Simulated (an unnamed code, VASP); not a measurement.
One calculation of Cs, two programs

INCAR

```
SYSTEM = Cs
ALGO     = Normal         ! electronic algorithm
EDIFF    = 1E-7           ! SCF threshold, eV
EDIFFG   = -0.01          ! ionic threshold
ENCUT    = 600            ! plane-wave cutoff, eV
GGA      = PE             ! functional
IBRION   = 2              ! ionic algorithm
ISIF     = 3              ! what is computed and relaxed
ISMEAR   = 0              ! smearing method
LASPH    = .TRUE.         ! aspherical terms in the spheres
LCHARG   = .FALSE.        ! write CHGCAR
LREAL    = .FALSE.        ! projectors in reciprocal space
LWAVE    = .FALSE.        ! write WAVECAR
NELM     = 100            ! most SCF steps
NSW      = 80             ! ionic steps
PREC     = Accurate       ! precision mode
SIGMA    = 0.05           ! smearing width, eV
```

KPOINTS

```
k-points
0
G
  10 10 6
  0 0 0
```

Contents of POSCAR:

```
Cs
1.0
    5.3895636430      0.0000000000      0.0000000000
   -2.6947818215      4.6674990301      0.0000000000
    0.0000000000      0.0000000000      8.8029539502
Cs
2
Direct
    0.3333333333      0.6666666667      0.7500000000
    0.6666666667      0.3333333333      0.2500000000
```

Input for the unnamed code:

```yaml
crystal:
  lattice:
    - [5.389563643, 0.0, 0.0]
    - [-2.6947818215, 4.6674990301, 0.0]
    - [0.0, 0.0, 8.8029539502]
  atoms:
    - { symbol: Cs, position: [0.3333333333, 0.6666666667, 0.75] }
    - { symbol: Cs, position: [0.6666666667, 0.3333333333, 0.25] }
basis:
  ecutwfc: 600
  ecutrho_ratio: 5
kpoints:
  mp_grid: { grid: [10, 10, 6] }
hamiltonian:
  xc: pbe
scf:
  occupations: { method: gaussian, width: 0.05 }
output:
  forces: true
  stress: true
  eigenvalues: true
relax:
  f_tol: 0.01
  max_steps: 60
  cell: { stress_tol: 0.15 }
```

Alike in both runs: task relaxation of cell and atoms; functional PBE; k mesh 10 × 10 × 6; occupations gaussian, width 0.05 eV; no spin polarisation.

```csv
,VASP,unnamed code
version,VASP 6.6.1,unnamed code
potentials or method,"VASP PAW PBE potentials, release 64 (Cs_sv)","scalar-relativistic, plane waves, PAW"
plane-wave cutoff (eV),600,600
valence electrons in the cell,18,18
```

```tsv
	VASP	unnamed code	unnamed code less VASP
relaxed volume (Å³/atom)	117.62	117.36	-0.257
relaxed length of the cell vector where the two differ most in proportion (Å)	5.527	5.516	-0.0111
```

Neither program's run includes spin-orbit coupling.
